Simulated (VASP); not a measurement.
Write the native input for VASP 6.6.1 that does the following.

```
Task                   : single point
Functional             : LDA
Potentials or basis    : VASP PAW LDA potentials, release 64 (Al, Ru_pv)
Cutoff                 : 500 eV
k mesh                 : 14 × 14 × 14
Occupations            : fermi-dirac, width 0.15 eV
Spin                   : no spin polarisation
Dipole correction      : no
Further INCAR settings : ALGO = Normal; EDIFF = 1e-06; NBANDS = 16
```

The structure of AlRu lies in POSCAR:

```
AlRu
1.0
    2.9276575817      0.0000000000      0.0000000000
    0.0000000000      2.9276575817      0.0000000000
    0.0000000000      0.0000000000      2.9276575817
Al Ru
1 1
Direct
    0.0000000000      0.0000000000      0.0000000000
    0.5000000000      0.5000000000      0.5000000000
```

The input as run:

INCAR

```
PREC = Accurate
ENCUT = 500
EDIFF = 1E-6
ISMEAR = -1
SIGMA = 0.15
LREAL = F
LASPH = T
NELM = 120
ALGO = Normal
ISIF = 2
LWAVE = F
LCHARG = F
GGA = CA
NBANDS = 16
GGA_COMPAT = F
```

KPOINTS

```
regular mesh
0
Gamma
  14 14 14
```

Potentials or basis: VASP PAW LDA potentials, release 64 (Al, Ru_pv).

Run with:

```bash
$ cat potpaw_LDA.64/Al/POTCAR potpaw_LDA.64/Ru_pv/POTCAR > POTCAR
$ mpirun -np 1 vasp_std > vasp.out
```

It gave:

| Property | Result |
| --- | --- |
| Pressure | 7.7 GPa |
| Band gap on the k mesh | zero (an odd number of electrons rules out a gap without spin polarisation) |

Caveat: the cell stands under pressure.

Wall time 21 s on 1 thread of Intel Xeon 8481C (shared host), peak memory 0.16 GiB.
